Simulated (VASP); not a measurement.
WS2, a slab with vacuum:

```
W S
1.0
     9.47915   -5.47279    0.00000
    -9.47915   -5.47279    0.00000
     0.00000    0.00000  -16.93947
W S
12 24
Direct
  0.00000 0.66667 0.00000
  0.50000 0.66667 0.00000
  0.16667 0.50000 0.00000
  0.83333 0.33333 0.00000
  0.66667 0.50000 0.00000
  0.33333 0.33333 0.00000
  0.00000 0.16667 0.00000
  0.50000 0.16667 0.00000
  0.16667 0.00000 0.00000
  0.83333 0.83333 0.00000
  0.66667 0.00000 0.00000
  0.33333 0.83333 0.00000
  0.16667 0.66667 0.09304
  0.66667 0.66667 0.09304
  0.33333 0.50000 0.09304
  0.00000 0.33333 0.09304
  0.83333 0.50000 0.09304
  0.50000 0.33333 0.09304
  0.16667 0.16667 0.09304
  0.66667 0.16667 0.09304
  0.33333 0.00000 0.09304
  0.00000 0.83333 0.09304
  0.83333 0.00000 0.09304
  0.50000 0.83333 0.09304
  0.16667 0.66667 0.90696
  0.66667 0.66667 0.90696
  0.33333 0.50000 0.90696
  0.00000 0.33333 0.90696
  0.83333 0.50000 0.90696
  0.50000 0.33333 0.90696
  0.16667 0.16667 0.90696
  0.66667 0.16667 0.90696
  0.33333 0.00000 0.90696
  0.00000 0.83333 0.90696
  0.83333 0.00000 0.90696
  0.50000 0.83333 0.90696
```

Base run:

| Property | Result |
| --- | --- |
| Program | VASP 6.6.1 |
| Functional | PBE |
| Dispersion | D3(BJ) |
| Potentials or basis | VASP PAW PBE potentials, release 64 (W_sv, S) |
| Cutoff | 520 eV |
| k mesh | 2 × 2 × 2 |
| Occupations | gaussian, width 0.01 eV |
| Spin | no spin polarisation |

Its results: band gap on the k mesh 1.92 eV; largest force 0.007 eV/Å.

Q: The run is repeated on the same cell with these changes: functional from PBE to r2SCAN; further incar settings from LREAL = Auto; ALGO = Normal; EDIFF = 1e-06; NBANDS = 180 to LREAL = Auto; ALGO = Normal; EDIFF = 1e-07; NBANDS = 180. What comes out?

A: Band gap on the k mesh 2.05 eV; largest force 0.200 eV/Å.

Caveats: there is no dipole correction, which matters where the two faces differ; spin-orbit coupling is left out, which moves the levels of the heavy elements; the PAW data sets were made with another functional, which shifts forces and pressure a little (at least some runs).

A k mesh can miss the band edges.

Wall-clock times with 36 atoms in the input: PBE+D3(BJ) single point, 3 min; r2SCAN+D3(BJ) single point, 10 min. They ran on one NVIDIA H100 GPU, with one MPI rank of AMD EPYC 7R13 (Zen 3). Launch command: `mpirun -np 1 vasp_std > vasp.out`. Each time covers all that its run computed. The hosts and some GPUs were shared with other jobs.
